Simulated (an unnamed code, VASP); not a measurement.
# One calculation of AlIn2N3, two programs

INCAR

```
SYSTEM = AlIn2N3
PREC = Accurate
ENCUT = 600
EDIFF = 1E-7
ISMEAR = 0
SIGMA = 0.02
LREAL = .False.
LASPH = .True.
NELM = 80
ALGO = Normal
ISIF = 3
LWAVE = .False.
LCHARG = .False.
GGA = PS
IBRION = 2
NSW = 100
EDIFFG = -0.005
KPAR = 2
```

Contents of KPOINTS:

```
regular mesh
0
Gamma
  6 6 6
  0 0 0
```

The input POSCAR:

```
AlIn2N3
1.0
    5.1481021059     -2.9628729689      0.0000000000
    5.1481021059      2.9628729689      0.0000000000
    0.0000000000      0.0000000000      5.5000380000
Al In N
2 4 6
Direct
    0.3412430000      0.6587570000      0.9892180000
    0.6587570000      0.3412430000      0.4892180000
    0.9882950000      0.3354130000      0.9871210000
    0.6645870000      0.0117050000      0.9871210000
    0.0117050000      0.6645870000      0.4871210000
    0.3354130000      0.9882950000      0.4871210000
    0.9688550000      0.3329590000      0.3856370000
    0.6670410000      0.0311450000      0.3856370000
    0.0311450000      0.6670410000      0.8856370000
    0.3329590000      0.9688550000      0.8856370000
    0.3686430000      0.6313570000      0.3372660000
    0.6313570000      0.3686430000      0.8372660000
```

Input for the unnamed code:

```yaml
crystal:
  lattice:
    - [5.1481021059, -2.9628729689, 0.0]
    - [5.1481021059, 2.9628729689, 0.0]
    - [0.0, 0.0, 5.500038]
  atoms:
    - { symbol: Al, position: [0.341243, 0.658757, 0.989218] }
    - { symbol: Al, position: [0.658757, 0.341243, 0.489218] }
    - { symbol: In, position: [0.988295, 0.335413, 0.987121] }
    - { symbol: In, position: [0.664587, 0.011705, 0.987121] }
    - { symbol: In, position: [0.011705, 0.664587, 0.487121] }
    - { symbol: In, position: [0.335413, 0.988295, 0.487121] }
    - { symbol: "N", position: [0.968855, 0.332959, 0.385637] }
    - { symbol: "N", position: [0.667041, 0.031145, 0.385637] }
    - { symbol: "N", position: [0.031145, 0.667041, 0.885637] }
    - { symbol: "N", position: [0.332959, 0.968855, 0.885637] }
    - { symbol: "N", position: [0.368643, 0.631357, 0.337266] }
    - { symbol: "N", position: [0.631357, 0.368643, 0.837266] }
basis:
  ecutwfc: 420
kpoints:
  mp_grid: { grid: [6, 6, 6] }
hamiltonian:
  xc: pbesol
scf:
  occupations: { method: gaussian, width: 0.02 }
output:
  forces: true
  stress: true
  eigenvalues: true
relax:
  adjacent_minimum: "off"
  f_tol: 0.005
  max_steps: 80
  cell: { stress_tol: 0.05 }
```

Alike in both runs: task relaxation of cell and atoms; functional PBEsol; k mesh 6 × 6 × 6; occupations gaussian, width 0.02 eV; no spin polarisation.

|  | VASP | unnamed code |
| --- | --- | --- |
| version | VASP 6.6.1 | unnamed code |
| potentials or method | VASP PAW PBE potentials, release 64 (Al, In_d, N) | scalar-relativistic, plane waves, PAW |
| plane-wave cutoff (eV) | 600 | 420 |
| valence electrons in the cell | 88 | 88 |

```tsv
	VASP	unnamed code	unnamed code less VASP
gap on the k mesh at the Fermi level, each at its own relaxed structure (eV)	0.95	0.95	0.000
relaxed volume (Å³/atom)	13.55	13.55	-0.003
relaxed length of the cell vector where the two differ most in proportion (Å)	5.878	5.877	-0.0008
```

VASP's potentials were made for PBE, not for PBEsol.

Cost of the runs:

- unnamed code: 163 s of wall time on 2 threads of an Arm Neoverse V2, started by `dft run input.yaml --threads 2 --pin off --max-ram 5120MiB --backend cpu --events-out ev --progress --plain --runs-dir out`.

Each run was timed once on a host shared with other jobs, which can slow it. The unnamed code's time covers its whole relaxation, of 7 steps. The unnamed code was a development build.
